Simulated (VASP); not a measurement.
# BaAu2 (P6/mmm) in VASP: single point with LDA

Aim: the single point of BaAu2 with LDA.

All numbers are computed with VASP 6.6.1; they aren't measurements. Logs are shortened: lines on timing, memory, paths and dates and some standing lists are left out, and cuts for length are marked.

## Step 1: The cell of the first run

It takes space group P6/mmm (No. 191, hexagonal). The conventional cell has a = 4.735 Å, b = 4.735 Å, c = 4.033 Å, α = 90.00°, β = 90.00°, γ = 120.00°. Ba (site symmetry 6/mmm) has 12 Au at 3.40 Å and 2 Ba at 4.03 Å within 4.5 Å. Au (site symmetry -6m2) has 3 Au at 2.73 Å and 6 Ba at 3.40 Å within 3.6 Å.

## Step 2: Single point, LDA

Input file INCAR:

```
  PREC = Accurate
  ENCUT = 500
  EDIFF = 1E-6
  ISMEAR = 0
  SIGMA = 0.1
  LREAL = False
  LASPH = True
  NELM = 120
  ALGO = Normal
  ISIF = 2
  LWAVE = False
  LCHARG = False
  NBANDS = 23
  GGA_COMPAT = False
```

Input file KPOINTS:

```
Automatic mesh
0
Gamma
  12 12 10
```

Input file POSCAR:

```
BaAu2
1.0
    4.7350497935      0.0000000000      0.0000000000
   -2.3675248967      4.1006734093      0.0000000000
    0.0000000000      0.0000000000      4.0327922488
Ba Au
1 2
Direct
    0.0000000000      0.0000000000      0.0000000000
    0.3333333333      0.6666666667      0.5000000000
    0.6666666667      0.3333333333      0.5000000000
```

Potentials or basis: VASP PAW LDA potentials, release 64 (Ba_sv, Au).

Started as:

```bash
> cat potpaw_LDA.64/Ba_sv/POTCAR potpaw_LDA.64/Au/POTCAR > POTCAR
> mpirun -np 1 vasp_std > vasp.out
```

OUTCAR:

```text
PREC = Accurate
   ENCUT = 500
   EDIFF = 1E-6
   ISMEAR = 0
   LREAL = False
   LASPH = True
   NELM = 120
   ISIF = 2

 ion  position               nearest neighbor table
   1  0.000  0.000  0.000-   2 3.40   3 3.40   2 3.40   3 3.40   2 3.40   2 3.40   3 3.40   3 3.40
                             3 3.40   3 3.40   2 3.40   2 3.40
   2  0.333  0.667  0.500-   3 2.73   3 2.73   3 2.73   1 3.40   1 3.40   1 3.40   1 3.40   1 3.40
                             1 3.40
   3  0.667  0.333  0.500-   2 2.73   2 2.73   2 2.73   1 3.40   1 3.40   1 3.40   1 3.40   1 3.40
                             1 3.40

  LATTYP: Found a hexagonal cell.
 ALAT       =     4.7350497935
 C/A-ratio  =     0.8516895122

  Lattice vectors:

 A1 = (   4.7350497935,   0.0000000000,   0.0000000000)
 A2 = (  -2.3675248967,   4.1006734093,   0.0000000000)
 A3 = (   0.0000000000,   0.0000000000,   4.0327922488)

Analysis of symmetry for initial positions (statically):
=====================================================================
 Subroutine PRICEL returns:
 Original cell was already a primitive cell.

 Routine SETGRP: Setting up the symmetry group for a
 hexagonal supercell.

 Subroutine GETGRP returns: Found 24 space group operations
 (whereof 24 operations were pure point group operations)
 out of a pool of 24 trial point group operations.

The static configuration has the point symmetry D_6h.

Analysis of symmetry for dynamics (positions and initial velocities):
=====================================================================
 Subroutine PRICEL returns:
 Original cell was already a primitive cell.

 Routine SETGRP: Setting up the symmetry group for a
 hexagonal supercell.

 Subroutine GETGRP returns: Found 24 space group operations
 (whereof 24 operations were pure point group operations)
 out of a pool of 24 trial point group operations.

The dynamic configuration has the point symmetry D_6h.

 Subroutine INISYM returns: Found 24 space group operations
 (whereof 24 operations are pure point group operations),
 and found     1 'primitive' translations

----------------------------------------------------------------------------------------

                                     Primitive cell

  volume of cell :      78.3043

  direct lattice vectors                    reciprocal lattice vectors
     4.735049793  0.000000000  0.000000000     0.211191021  0.121931193  0.000000000
    -2.367524897  4.100673409  0.000000000     0.000000000  0.243862386  0.000000000
     0.000000000  0.000000000  4.032792249     0.000000000  0.000000000  0.247967150
[... 87 lines left out ...]
   LREAL  =      F    real-space projection
   EDIFFG = 0.1E-04   stopping-criterion for IOM
   NSW    =      0    number of steps for IOM
   IBRION =     -1    ionic relax: 0-MD 1-quasi-New 2-CG
   NFREE  =      0    steps in history (QN), initial steepest desc. (CG)
   ISIF   =      2    stress and relaxation
   ISYM   =      2    0-nonsym 1-usesym 2-fastsym
   POTIM  = 0.5000    time-step for ionic-motion
   TEBEG  =    0.0;   TEEND  =   0.0 temperature during run
   PSTRESS=    0.0 pullay stress
   NELECT =      32.0000    total number of electrons
   NUPDOWN=      -1.0000    fix difference up-down
   EMIN   =  10.00;   EMAX   =-10.00  energy-range for DOS
   EFERMI =   0.00;   METHOD = LEGACY
   ISMEAR =     0;   SIGMA  =   0.10  broadening in eV -4-tet -1-fermi 0-gaus
   EFERMI_NEDOS =   21; number of points for ismear=-14 and -15
   IALGO  =     38    algorithm
   IMIX   =      4    mixing-type and parameters
     AMIX     =   0.40;   BMIX     =  1.00
     AMIX_MAG =   1.60;   BMIX_MAG =  1.00
  volume/ion in A,a.u.               =      26.10       176.14
  Fermi-wavevector in a.u.,A,eV,Ry     =   1.214870  2.295770 20.080946  1.475908
  Thomas-Fermi vector in A             =   2.350275
   LORBIT       =      0    0 simple, 1 ext, 2 COOP (PROOUT), +10 PAW based schemes
   GGA     = CA    functional components
   LHFCALC =     F    Hartree Fock is set to
   AEXX    =    0.0000 exact exchange contribution
   IVDW    =     0    specifies the selected vdW correction
   LEPSILON=     F    determine dielectric tensor
   LRPA    =     F    only Hartree local field effects (RPA)
 non-spin polarized calculation
 Gauss-broadening in eV      SIGMA  =   0.10
  energy-cutoff  :      500.00
  volume of cell :       78.30
 maximum number of plane-waves:      2005
 NGX is ok and might be reduce to    36

 number of electron      32.0000001 magnetization

 Free energy of the ion-electron system (eV)
  ---------------------------------------------------
  ext. energy  EPLUGINS =         0.00000000
  ---------------------------------------------------
  free energy    TOTEN  =       -13.10083013 eV

  energy without entropy =      -13.09647431  energy(sigma->0) =      -13.09865222

 E-fermi :   5.4342     XC(G=0): -10.6808

 val. band max:        5.4315944875   @ k =   0.5000  -0.0000   0.4000
 cond. band min:       5.4476051937   @ k =   0.0833  -0.0000   0.3000
 fundamental gap:      0.0160107062
 Fermi energy:         5.4341946854

 k-point     1 :       0.0000    0.0000    0.0000
  band No.  band energies     occupation
      1     -22.3407      2.00000
      2      -7.6021      2.00000
      3      -7.6021      2.00000
      4      -7.3808      2.00000
      5      -1.7685      2.00000
      6       0.1434      2.00000
[... 613 lines left out ...]
     22      11.5325      0.00000
     23      11.7646      0.00000

 [... further k-points ...]

------------------------ aborting loop because EDIFF is reached ----------------------------------------

  FORCE on cell =-STRESS in cart. coord.  units (eV):
  Direction    XX          YY          ZZ          XY          YZ          ZX
  --------------------------------------------------------------------------------------
  -------------------------------------------------------------------------------------
  Total        0.3973607      0.3973607      0.3946108      0.0000000     -0.0000000      0.0000000
  in kB        8.1303622      8.1303622      8.0740969      0.0000000     -0.0000000      0.0000000
  external PRESSURE =       8.1116071 kB  Pullay stress =       0.0000000 kB

 VOLUME and BASIS-vectors are now :
 -----------------------------------------------------------------------------
  energy-cutoff  :      500.00
  volume of cell :       78.30
      direct lattice vectors                 reciprocal lattice vectors
     4.735049793  0.000000000  0.000000000     0.211191021  0.121931193  0.000000000
    -2.367524897  4.100673409  0.000000000     0.000000000  0.243862386  0.000000000
     0.000000000  0.000000000  4.032792249     0.000000000  0.000000000  0.247967150

 POSITION                                       TOTAL-FORCE (eV/Angst)
 -----------------------------------------------------------------------------------
      0.00000      0.00000      0.00000        -0.000000     -0.000000      0.000000
     -0.00000      2.73378      2.01640         0.000000      0.000000     -0.000000
      2.36752      1.36689      2.01640        -0.000000     -0.000000      0.000000
 -----------------------------------------------------------------------------------
    total drift:                                0.000000     -0.000000     -0.000000

  FREE ENERGIE OF THE ION-ELECTRON SYSTEM (eV)
  ---------------------------------------------------
  free  energy   TOTEN  =       -13.1008301338 eV

  energy  without entropy=      -13.0964743130  energy(sigma->0) =      -13.09865222
```

Run time: 1.8 min. Hardware: 1 thread of Intel Xeon 8481C, shared host; peak memory 0.3 GiB.

What came out:

```yaml
Free_energy: -13.1008 eV
Pressure: 0.8 GPa
Band_gap_on_the_k_mesh: zero (bands 16 and 17 overlap by 2.35 eV)
```

Levels at points of the mesh, in eV from the Fermi level:
```csv
k point,band 14,band 15,band 16,band 17,band 18,band 19
"(0.00, 0.00, 0.00)",-3.60,-3.60,0.86,0.86,1.70,3.19
"(0.50, 0.00, 0.00)",-3.26,-3.07,-1.89,1.83,1.93,2.60
"(0.00, 0.00, 0.50)",-3.38,-3.24,-2.01,3.55,3.55,3.96
"(0.50, 0.00, 0.50)",-3.00,-2.25,-1.47,-0.14,0.24,1.49
```

Caveat: spin-orbit coupling is left out, which moves the levels of the heavy elements.
